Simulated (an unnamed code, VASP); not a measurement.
SnO2: VASP beside the unnamed code

```xyz
6
Lattice="4.7201 0.0000 0.0000 0.0000 4.7206 0.0000 0.0000 0.0000 3.1888" Properties=species:S:1:pos:R:3 pbc="T T T"
Sn    2.3498    2.3485    1.5944
Sn    0.0103   -0.0118    0.0000
O     1.2797    1.6160    0.0000
O     3.7154    0.8321    1.5944
O     1.0803    3.9763    1.5944
O     3.3647    3.1925    0.0000
```

Change from the starting cell: mode 4 frozen in at -0.179 Å and mode 7 at -0.058 Å (largest displacements).

Alike in both runs: task single point; functional LDA; k mesh 6 × 6 × 8; occupations gaussian, width 0.05 eV; no spin polarisation.

|  | VASP | unnamed code |
| --- | --- | --- |
| version | VASP 6.6.1 | unnamed code |
| potentials or method | VASP PAW LDA potentials, release 64 (Sn_d, O) | scalar-relativistic, plane waves, PAW |
| plane-wave cutoff (eV) | 520 | 520 |
| valence electrons in the cell | 52 | 52 |

The unnamed code gave:

```
gap on the k mesh at the Fermi level (eV)                     : 1.37
least direct gap on the mesh (eV)                             : 1.38
pressure (GPa)                                                : -1.7
traceless stress, the component that is largest in VASP (GPa) : -0.86
rms of the force components (eV/Å)                            : 0.145
```

**Question.** Estimate VASP's values.

**Answer.** gap on the k mesh at the Fermi level (eV): 1.39; least direct gap on the mesh (eV): 1.40; pressure (GPa): -0.4; traceless stress, the component that is largest in VASP (GPa): -0.99; rms of the force components (eV/Å): 0.140.

The unnamed code warns that its potentials were made for another functional, while VASP's fit it. LDA's correlation is that of Perdew and Zunger in VASP and of Perdew and Wang (1992) in the unnamed code. Atom by atom the forces differ by 0.014 eV/Å (rms over components). The unnamed code's warnings: structure snapped to symmetry.

Run times:

- unnamed code: 11 s of wall time on 2 threads of an Intel Xeon Platinum 8375C (Ice Lake), started by `dft run input.yaml --threads 2 --pin off --max-ram 4096MiB --backend cpu --events-out ev --progress --plain --runs-dir out`.

Each run was timed once on a host shared with other jobs, which can slow it. A time includes anything else that the run computed. The unnamed code was a development build.
